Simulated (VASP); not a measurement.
## MgO: single point with PBE

Crystal: MgO.

```xyz
2
Lattice="0.0000 2.0874 2.1085 2.0874 0.0000 2.1085 2.0874 2.0874 0.0000" Properties=species:S:1:pos:R:3 pbc="T T T"
Mg    0.0000    0.0000    0.0000
O     2.0874    2.0874    2.1085
```

| Quantity | Value |
| --- | --- |
| Program | VASP 6.6.1 |
| Task | single point |
| Functional | PBE |
| Potentials or basis | VASP PAW PBE potentials, release 64 (Mg_sv, O) |
| Cutoff | 840 eV |
| k mesh | 8 × 8 × 8 |
| Occupations | gaussian, width 0.02 eV |
| Spin | no spin polarisation |
| Dipole correction | no |
| Further INCAR settings | ALGO = Normal; EDIFF = 1e-06; NBANDS = 15 |

```yaml
Pressure: 7.7 GPa
Band_gap_on_the_k_mesh: 4.89 eV
```

Stress tensor (GPa, compression positive):
```
8.51 0.00 0.00
0.00 8.51 0.00
0.00 0.00 6.17
```

Levels at points of the mesh, in eV from the valence-band top:
```tsv
k point	band 5	band 6	band 7	band 8	band 9	band 10	band 11	band 12
(0.00, 0.00, 0.00)	-17.35	-0.02	-0.02	0.00	4.89	15.82	15.92	15.92
(0.50, 0.00, 0.00)	-15.99	-4.70	-0.70	-0.68	8.00	12.79	16.38	16.61
(0.50, 0.50, 0.00)	-15.79	-4.16	-1.35	-1.35	9.20	10.18	13.18	19.31
(0.50, 0.00, 0.50)	-15.76	-4.12	-1.42	-1.36	9.10	10.17	13.31	19.09
```

Run time: 24 s on 1 thread of Intel(R) Xeon(R) Platinum 8259CL CPU @ 2.50GHz (Skylake/Cascade Lake), with other jobs on the host, peak memory 0.17 GiB.

Caveat: the cell stands under pressure. A hybrid or GW would open this gap; PBE tends to underestimate it.
